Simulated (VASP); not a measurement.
# Ta8SiN6 (a cell with a defect) in VASP: single point with r2SCAN

Aim: the single point of Ta8SiN6 (a cell with a defect) with r2SCAN.

Program: VASP 6.6.1. These are calculated values, not measurements. Logs are shortened: lines on timing, memory, paths and dates and some standing lists are left out, and cuts for length are marked.

**1. The cell of the first run**

The cell holds a defect, 15 atoms: a = 6.245 Å, b = 6.245 Å, c = 6.245 Å, α = 60.00°, β = 60.00°, γ = 60.00°.

**2. Single point, r2SCAN**

POSCAR reads:

```
Ta8SiN6
1.0
    0.0000000000      4.4157308800      4.4157308800
    4.4157308800      0.0000000000      4.4157308800
    4.4157308800      4.4157308800      0.0000000000
Ta N Si
8 6 1
Direct
    0.2790304100      0.2750493200      0.1926978100
    0.2552143300      0.2529122300      0.7430397600
    0.2637723500      0.7222129900      0.2612160000
    0.2605191300      0.7217530400      0.7728987800
    0.7242980700      0.2609115500      0.2610212500
    0.7244371800      0.2571447000      0.7738152500
    0.7313361200      0.7279686700      0.2757019000
    0.7535510100      0.7493700300      0.7487939300
   -0.0036753300     -0.0066807900      0.0101315700
   -0.0105567500      0.4997979000      0.0016401100
    0.0015375000      0.4899666700      0.4984393600
    0.5029975600     -0.0139095500      0.0012220100
    0.4930643300     -0.0016634900      0.4988261300
    0.5195159000      0.5177250500     -0.0064362500
    0.0172074500      0.0153293700      0.4931320100
```

INCAR.step1 reads:

```
PREC = Accurate ; ENCUT = 580
ISMEAR = 1 ; SIGMA = 0.1
LREAL = F ; LASPH = T
NELM = 120 ; NBANDS = 74
GGA = PE ; ALGO = Normal
EDIFF = 1E-5 ; LWAVE = T
LCHARG = F ; GGA_COMPAT = F
```

INCAR.step2 reads:

```
PREC = Accurate ; ENCUT = 580
EDIFF = 1E-6 ; ISMEAR = 1
SIGMA = 0.1 ; LREAL = F
LASPH = T ; NELM = 120
ALGO = Normal ; ISIF = 2
LWAVE = F ; LCHARG = T
METAGGA = R2SCAN ; LMIXTAU = T
LELF = T ; LVHAR = T
NBANDS = 74 ; ISTART = 1
GGA_COMPAT = F
```

KPOINTS reads:

```
regular mesh
0
Gamma
  4 4 4
```

Potentials or basis: VASP PAW PBE potentials, release 64 (Ta_pv, N, Si).

Command:

```bash
$ cat potpaw_PBE.64/Ta_pv/POTCAR potpaw_PBE.64/N/POTCAR potpaw_PBE.64/Si/POTCAR > POTCAR
$ cp INCAR.step1 INCAR
$ mpirun -np 1 vasp_std > vasp.out
$ cp INCAR.step2 INCAR
$ mpirun -np 1 vasp_std > vasp.out
```

OUTCAR:

```text
PREC = Accurate
   ENCUT = 580
   EDIFF = 1E-6
   ISMEAR = 1
   LREAL = F
   LASPH = T
   NELM = 120
   ISIF = 2
   METAGGA = R2SCAN
   ISTART = 1

 ion  position               nearest neighbor table
   1  0.279  0.275  0.193-  12 2.15  10 2.15  14 2.15  15 2.32  13 2.32  11 2.32   6 2.70   4 2.71
                             2 2.96   5 2.97   3 2.98   7 3.16   7 3.16   2 3.30   3 3.30   5 3.31
   2  0.255  0.253  0.743-  11 2.20  13 2.20  10 2.23  12 2.24   9 2.29   1 2.96   5 2.97   3 2.97
                             4 3.04   6 3.04   8 3.12   8 3.13   6 3.21   4 3.21   3 3.28   5 3.28
   3  0.264  0.722  0.261-  14 2.10  11 2.19  12 2.22   9 2.29  15 2.33   5 2.88   2 2.97   1 2.98
                             7 2.98   4 3.06   8 3.12   8 3.13   4 3.18   7 3.26   2 3.28   1 3.30
   4  0.261  0.722  0.773-  14 2.13  10 2.19   9 2.25  13 2.26  15 2.32   1 2.71   6 2.90   7 3.03
                             2 3.04   3 3.06   8 3.09   8 3.16   3 3.18   2 3.21   7 3.22   6 3.35
   5  0.724  0.261  0.261-  14 2.10  13 2.18  10 2.23   9 2.29  15 2.33   3 2.88   2 2.97   1 2.97
                             7 2.99   6 3.05   8 3.12   8 3.13   6 3.19   7 3.26   2 3.28   1 3.31
   6  0.724  0.257  0.774-  14 2.14  12 2.18   9 2.25  11 2.26  15 2.32   1 2.70   4 2.90   7 3.03
                             2 3.04   5 3.05   8 3.09   8 3.16   5 3.19   2 3.21   7 3.22   4 3.35
   7  0.731  0.728  0.276-  11 2.18  13 2.18  10 2.22  12 2.23   9 2.34   3 2.98   5 2.99   4 3.03
                             6 3.03   8 3.10   1 3.16   1 3.16   8 3.16   6 3.22   4 3.22   5 3.26
   8  0.754  0.749  0.749-  14 2.06  10 2.16  12 2.16  11 2.25  13 2.25  15 2.34   6 3.09   4 3.09
                             7 3.10   2 3.12   3 3.12   5 3.12   5 3.13   2 3.13   3 3.13   4 3.16
   9  0.996  0.993  0.010-   6 2.25   4 2.25   2 2.29   3 2.29   5 2.29   7 2.34
  10  0.989  0.500  0.002-   1 2.15   8 2.16   4 2.19   7 2.22   5 2.23   2 2.23
  11  0.002  0.490  0.498-   7 2.18   3 2.19   2 2.20   8 2.25   6 2.26   1 2.32
  12  0.503  0.986  0.001-   1 2.15   8 2.16   6 2.18   3 2.22   7 2.23   2 2.24
  13  0.493  0.998  0.499-   5 2.18   7 2.18   2 2.20   8 2.25   4 2.26   1 2.32
  14  0.520  0.518  0.994-   8 2.06   3 2.10   5 2.10   4 2.13   6 2.14   1 2.15
  15  0.017  0.015  0.493-   1 2.32   6 2.32   4 2.32   3 2.33   5 2.33   8 2.34

  LATTYP: Found a face centered cubic cell.
 ALAT       =     8.8314617600

  Lattice vectors:

 A1 = (   0.0000000000,   4.4157308800,   4.4157308800)
 A2 = (   4.4157308800,   0.0000000000,   4.4157308800)
 A3 = (   4.4157308800,   4.4157308800,   0.0000000000)

Analysis of symmetry for initial positions (statically):
=====================================================================
 Subroutine PRICEL returns:
 Original cell was already a primitive cell.

 Routine SETGRP: Setting up the symmetry group for a
 face centered cubic supercell.

 Subroutine GETGRP returns: Found  1 space group operations
 (whereof  1 operations were pure point group operations)
 out of a pool of 48 trial point group operations.

The static configuration has the point symmetry C_1 .

Analysis of symmetry for dynamics (positions and initial velocities):
=====================================================================
 Subroutine PRICEL returns:
 Original cell was already a primitive cell.

 Routine SETGRP: Setting up the symmetry group for a
 face centered cubic supercell.

 Subroutine GETGRP returns: Found  1 space group operations
 (whereof  1 operations were pure point group operations)
 out of a pool of 48 trial point group operations.

The dynamic configuration has the point symmetry C_1 .

 Subroutine INISYM returns: Found  1 space group operations
 (whereof  1 operations are pure point group operations),
 and found     1 'primitive' translations

----------------------------------------------------------------------------------------

                                     Primitive cell

  volume of cell :     172.2018

  direct lattice vectors                    reciprocal lattice vectors
     0.000000000  4.415730880  4.415730880    -0.113231538  0.113231538  0.113231538
     4.415730880  0.000000000  4.415730880     0.113231538 -0.113231538  0.113231538
     4.415730880  4.415730880  0.000000000     0.113231538  0.113231538 -0.113231538

  length of vectors
     6.244786498  6.244786498  6.244786498     0.196122777  0.196122777  0.196122777

  position of ions in fractional coordinates (direct lattice)
     0.279030410  0.275049320  0.192697810
[... 56 lines left out ...]

 Found     36 irreducible k-points:

 Following reciprocal coordinates:
            Coordinates               Weight
  0.000000  0.000000  0.000000      1.000000
  0.250000  0.000000  0.000000      2.000000
  0.000000  0.250000  0.000000      2.000000
  0.000000  0.000000  0.250000      2.000000
  0.250000  0.250000  0.250000      2.000000
  0.500000  0.000000  0.000000      1.000000
[... 16 lines left out ...]
  0.250000  0.500000  0.500000      2.000000
  0.500000  0.000000  0.250000      2.000000
 [... further k-points ...]
   k-points           NKPTS =     36   k-points in BZ     NKDIM =     36   number of bands    NBANDS=     74
   number of dos      NEDOS =    301   number of ions     NIONS =     15
   total plane-waves  NPLWV = 125000
   dimension x,y,z NGX =    50 NGY =   50 NGZ =   50
   dimension x,y,z NGXF=   100 NGYF=  100 NGZF=  100
   ions per type =               8   6   1
   NGX,Y,Z   is equivalent  to a cutoff of  13.31, 13.31, 13.31 a.u.
   NGXF,Y,Z  is equivalent  to a cutoff of  26.62, 26.62, 26.62 a.u.
 SYSTEM =  unknown system
   PREC   = accura    normal or accurate (medium, high low for compatibility)
   ISTART =      1    job   : 0-new  1-cont  2-samecut
   ICHARG =      0    charge: 1-file 2-atom 10-const
   ISPIN  =      1    spin polarized calculation?
   LNONCOLLINEAR =      F non collinear calculations
   LSORBIT =      F    spin-orbit coupling
   LASPH  =      T    aspherical Exc in radial PAW
   ENCUT  =  580.0 eV  42.63 Ry    6.53 a.u.  12.26 12.26 12.26*2*pi/ulx,y,z
   NELM   =    120;   NELMIN=  2; NELMDL=  0     # of ELM steps
   EDIFF  = 0.1E-05   stopping-criterion for ELM
   LREAL  =      F    real-space projection
   EDIFFG = 0.1E-04   stopping-criterion for IOM
   NSW    =      0    number of steps for IOM
   IBRION =     -1    ionic relax: 0-MD 1-quasi-New 2-CG
   NFREE  =      0    steps in history (QN), initial steepest desc. (CG)
   ISIF   =      2    stress and relaxation
   ISYM   =      2    0-nonsym 1-usesym 2-fastsym
   POTIM  = 0.5000    time-step for ionic-motion
   TEBEG  =    0.0;   TEEND  =   0.0 temperature during run
   PSTRESS=    0.0 pullay stress
   NELECT =     122.0000    total number of electrons
   NUPDOWN=      -1.0000    fix difference up-down
   EMIN   =  10.00;   EMAX   =-10.00  energy-range for DOS
   EFERMI =   0.00;   METHOD = LEGACY
   ISMEAR =     1;   SIGMA  =   0.10  broadening in eV -4-tet -1-fermi 0-gaus
   EFERMI_NEDOS =   21; number of points for ismear=-14 and -15
   IALGO  =     38    algorithm
   IMIX   =      4    mixing-type and parameters
     AMIX     =   0.40;   BMIX     =  1.00
     AMIX_MAG =   1.60;   BMIX_MAG =  1.00
  volume/ion in A,a.u.               =      11.48        77.47
  Fermi-wavevector in a.u.,A,eV,Ry     =   1.459426  2.757916 28.979392  2.129925
  Thomas-Fermi vector in A             =   2.575995
   LORBIT       =      0    0 simple, 1 ext, 2 COOP (PROOUT), +10 PAW based schemes
   METAGGA = R2SCAN    functional components
   LHFCALC =     F    Hartree Fock is set to
   AEXX    =    0.0000 exact exchange contribution
   IVDW    =     0    specifies the selected vdW correction
   LEPSILON=     F    determine dielectric tensor
   LRPA    =     F    only Hartree local field effects (RPA)
 non-spin polarized calculation
 Methfessel and Paxton  Order N= 1 SIGMA  =   0.10
  energy-cutoff  :      580.00
  volume of cell :      172.20
 maximum number of plane-waves:      5577
 NGX is ok and might be reduce to    50
   NGX = 25   NGY = 25   NGZ = 25

 number of electron     121.9999999 magnetization

 Free energy of the ion-electron system (eV)
  ---------------------------------------------------
  ext. energy  EPLUGINS =         0.00000000
  ---------------------------------------------------
  free energy    TOTEN  =      -461.63405031 eV

  energy without entropy =     -461.63712646  energy(sigma->0) =     -461.63507569

 E-fermi :   8.9467     XC(G=0): -14.2658

 val. band max:        8.9322647732   @ k =   0.0000   0.5000   0.2500
 cond. band min:       8.9906270595   @ k =   0.5000   0.5000   0.5000
 fundamental gap:      0.0583622863
 Fermi energy:         8.9467251928

 k-point     1 :       0.0000    0.0000    0.0000
  band No.  band energies     occupation
      1     -28.5799      2.00000
      2     -28.5135      2.00000
      3     -28.5018      2.00000
      4     -28.3146      2.00000
      5     -28.2750      2.00000
      6     -28.2503      2.00000
[... 1813 lines left out ...]
     72      11.6256      0.00000
     73      11.7417      0.00000

 [... further k-points ...]

 [bands above 73 left out]

------------------------ aborting loop because EDIFF is reached ----------------------------------------

  FORCE on cell =-STRESS in cart. coord.  units (eV):
  Direction    XX          YY          ZZ          XY          YZ          ZX
  --------------------------------------------------------------------------------------
  -------------------------------------------------------------------------------------
  Total       16.8676457     16.6474471     24.0462171      1.0180892     -0.0425747     -0.0919627
  in kB      156.9376939    154.8889509    223.7275973      9.4723698     -0.3961176     -0.8556274
  external PRESSURE =     178.5180807 kB  Pullay stress =       0.0000000 kB

 VOLUME and BASIS-vectors are now :
 -----------------------------------------------------------------------------
  energy-cutoff  :      580.00
  volume of cell :      172.20
      direct lattice vectors                 reciprocal lattice vectors
     0.000000000  4.415730880  4.415730880    -0.113231538  0.113231538  0.113231538
     4.415730880  0.000000000  4.415730880     0.113231538 -0.113231538  0.113231538
     4.415730880  4.415730880  0.000000000     0.113231538  0.113231538 -0.113231538

 POSITION                                       TOTAL-FORCE (eV/Angst)
 -----------------------------------------------------------------------------------
      2.06545      2.08302      2.44667        -0.241306     -0.252450      0.014759
      4.39786      4.40802      2.24375         0.001091     -0.006093      0.402958
      4.34256      2.31821      4.35385         0.185091      0.368401     -0.015643
      6.59998      4.56330      4.33745        -0.267181     -0.106136     -0.169419
      2.30471      4.35090      4.35042         0.367021      0.186205     -0.017879
      4.55244      6.61588      4.33440        -0.105440     -0.264624     -0.170544
      4.43194      4.44681      6.44390         0.008607      0.008768     -0.416047
      6.61549      6.63395      6.63649         0.066909      0.072005      0.228947
      4.43097      4.44424      8.78573        -0.031223     -0.028825      0.024998
      2.21422      4.37636      6.57609         0.018246     -0.055913     -0.023005
      4.36454      2.20776      2.17035         0.061535     -0.047987      0.052315
      4.35971      2.22650      6.57541        -0.056233      0.018390     -0.022427
      6.61107      4.37992      6.58562        -0.046318      0.059928      0.052379
      6.67344      6.68135      4.58018         0.071362      0.075130      0.163804
      2.24523      2.25352      0.14367        -0.032160     -0.026799     -0.105193
 -----------------------------------------------------------------------------------
    total drift:                                0.001150     -0.000461     -0.002007

  FREE ENERGIE OF THE ION-ELECTRON SYSTEM (eV)
  ---------------------------------------------------
  free  energy   TOTEN  =      -461.6340503083 eV

  energy  without entropy=     -461.6371264618  energy(sigma->0) =     -461.63507569
```

It took 85 min on 1 thread of AMD EPYC 7R13, shared host; peak memory 0.61 GiB.

Results:

* Free energy: -461.6341 eV
* Pressure: 17.9 GPa
* Largest force: 0.416 eV/Å
* Band gap on the k mesh: zero (bands 61 and 62 overlap by 1.01 eV)

Forces in eV/Å, atoms in the order of the input:
```
Ta  -0.241 -0.252  0.015
Ta   0.001 -0.006  0.403
Ta   0.185  0.368 -0.016
Ta  -0.267 -0.106 -0.169
Ta   0.367  0.186 -0.018
Ta  -0.105 -0.265 -0.171
Ta   0.009  0.009 -0.416
Ta   0.067  0.072  0.229
N   -0.031 -0.029  0.025
N    0.018 -0.056 -0.023
N    0.062 -0.048  0.052
N   -0.056  0.018 -0.022
N   -0.046  0.060  0.052
N    0.071  0.075  0.164
Si  -0.032 -0.027 -0.105
```

Levels at points of the mesh, in eV from the Fermi level:
| k point | band 58 | band 59 | band 60 | band 61 | band 62 | band 63 | band 64 | band 65 |
| --- | --- | --- | --- | --- | --- | --- | --- | --- |
| (0.00, 0.00, 0.00) | -1.44 | -1.30 | 0.30 | 0.41 | 0.50 | 0.72 | 0.83 | 2.02 |
| (0.50, 0.00, 0.00) | -1.43 | -1.02 | -0.75 | -0.60 | -0.49 | -0.04 | 0.12 | 0.46 |
| (0.00, 0.50, 0.00) | -1.43 | -1.01 | -0.75 | -0.60 | -0.48 | -0.04 | 0.12 | 0.45 |
| (0.00, 0.00, 0.50) | -1.26 | -1.11 | -0.83 | -0.70 | -0.40 | 0.05 | 0.35 | 0.41 |
| (0.50, 0.50, 0.50) | -1.13 | -1.02 | -0.87 | -0.59 | -0.04 | 0.04 | 0.14 | 0.62 |
| (0.50, 0.50, 0.00) | -1.12 | -0.95 | -0.53 | 0.32 | 0.56 | 1.10 | 1.18 | 1.30 |
| (0.00, 0.50, 0.50) | -1.59 | -0.67 | 0.30 | 0.45 | 0.73 | 0.80 | 0.94 | 1.12 |
| (0.50, 0.00, 0.50) | -1.58 | -0.65 | 0.29 | 0.45 | 0.74 | 0.79 | 0.94 | 1.13 |

Caveat: the PAW data sets were made with another functional, which shifts forces and pressure a little; spin-orbit coupling is left out, which moves the levels of the heavy elements.
